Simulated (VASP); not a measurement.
Here is a VASP 6.6.1 calculation.

File INCAR:

```
PREC = Accurate ; ENCUT = 520
EDIFF = 1E-7 ; ISMEAR = 0
SIGMA = 0.05 ; LREAL = F
LASPH = T ; NELM = 100
ALGO = Normal ; ISIF = 2
LWAVE = F ; LCHARG = F
GGA = PE ; NBANDS = 16
```

File KPOINTS:

```
Automatic mesh
0
Gamma
  10 10 10
```

Contents of POSCAR:

```
GaN
1.0
    0.0000000000      2.2742384928      2.2742384928
    2.2742384928      0.0000000000      2.2742384928
    2.2742384928      2.2742384928      0.0000000000
Ga N
1 1
Direct
    0.0000000000      0.0000000000      0.0000000000
    0.8489342150      0.8489342150      0.5811087307
```

Potentials or basis: VASP PAW PBE potentials, release 64 (Ga_d, N).

Run with:

```sh
$ cat potpaw_PBE.64/Ga_d/POTCAR potpaw_PBE.64/N/POTCAR > POTCAR
$ mpirun -np 1 vasp_std > vasp.out
```

Predict the largest force.

13.350 eV/Å.

Predict the pressure.

34.0 GPa.

What does it give for the band gap on the k mesh?

1.28 eV.

Stress tensor (GPa, compression positive):
```
 43.19  44.34 -32.45
 44.34  43.19 -32.45
-32.45 -32.45  15.59
```

Caveat: the cell differs from its parent crystal (atom 2 (N) moved by (-0.225, +0.450) A along [1 1 0] and z); the cell stands under pressure; forces of over 1 eV/Å act on the atoms, so gaps and moduli don't describe the material at rest.

Cost: the PBE single point behind this (2 atoms in its input) took 82 s of wall time on one MPI rank of Intel Xeon 8259CL. The host was shared with other jobs, which can slow a run.
